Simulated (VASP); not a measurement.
Here is a VASP 6.6.1 calculation.

The input INCAR:

```
SYSTEM = CrSbC3
PREC = Accurate
ENCUT = 600
EDIFF = 1E-7
ISMEAR = 0
SIGMA = 0.1
LREAL = .FALSE.
LASPH = .TRUE.
NELM = 120
ALGO = Normal
ISIF = 3
LWAVE = .FALSE.
LCHARG = .FALSE.
GGA = PE
IBRION = 2
NSW = 100
EDIFFG = -0.01
GGA_COMPAT = .FALSE.
NELMIN = 4
```

KPOINTS

```
regular mesh
0
G
  10 10 10
  0 0 0
```

File POSCAR:

```
CrSbC3
1.0
    3.8941753228      0.0000000000      0.0000000000
    0.0000000000      3.8941753228      0.0000000000
    0.0000000000      0.0000000000      3.8941753228
Cr Sb C
1 1 3
Direct
    0.5000000000      0.5000000000      0.5000000000
    0.0000000000      0.0000000000      0.0000000000
    0.0000000000      0.5000000000      0.5000000000
    0.5000000000      0.0000000000      0.5000000000
    0.5000000000      0.5000000000      0.0000000000
```

Potentials or basis: VASP PAW PBE potentials, release 64 (Cr_pv, Sb, C).

Run with:

```console
$ cat potpaw_PBE.64/Cr_pv/POTCAR potpaw_PBE.64/Sb/POTCAR potpaw_PBE.64/C/POTCAR > POTCAR
$ mpirun -np 1 vasp_std > vasp.out
```

**Question.** Estimate the band gap on the k mesh.

**Answer.** Zero (an odd number of electrons rules out a gap without spin polarisation).

**Question.** Estimate the space group after relaxing (to 0.1 Å).

**Answer.** Pm-3m (No. 221).

**Question.** What does it give for the relaxed cell?

**Answer.** a = 3.908 Å, b = 3.908 Å, c = 3.908 Å, α = 90.00°, β = 90.00°, γ = 90.00°.

**Question.** Estimate the relaxed volume.

**Answer.** 11.93 Å³/atom.

The path:
| step | energy change (eV) | largest force (eV/Å) | pressure (GPa) | volume (Å³) |
| --- | --- | --- | --- | --- |
| 1 | 0.0000 | 0.0000 | 1.75 | 59.05 |
| 2 | -0.0014 | 0.0000 | -1.30 | 60.16 |
| 3 | -0.0034 | 0.0000 | 0.00 | 59.67 |

Caveat: spin-orbit coupling is left out, which moves the levels of the heavy elements; the run has no spin polarisation. Spin polarisation is off, so any magnetic state and its effect on volume and gap are missing.

The PBE cell relaxation behind this (5 atoms in its input) took 2.3 min (wall time) on one MPI rank of Intel Xeon Platinum 8259CL (Skylake/Cascade Lake). The host was shared, so the time is rough.
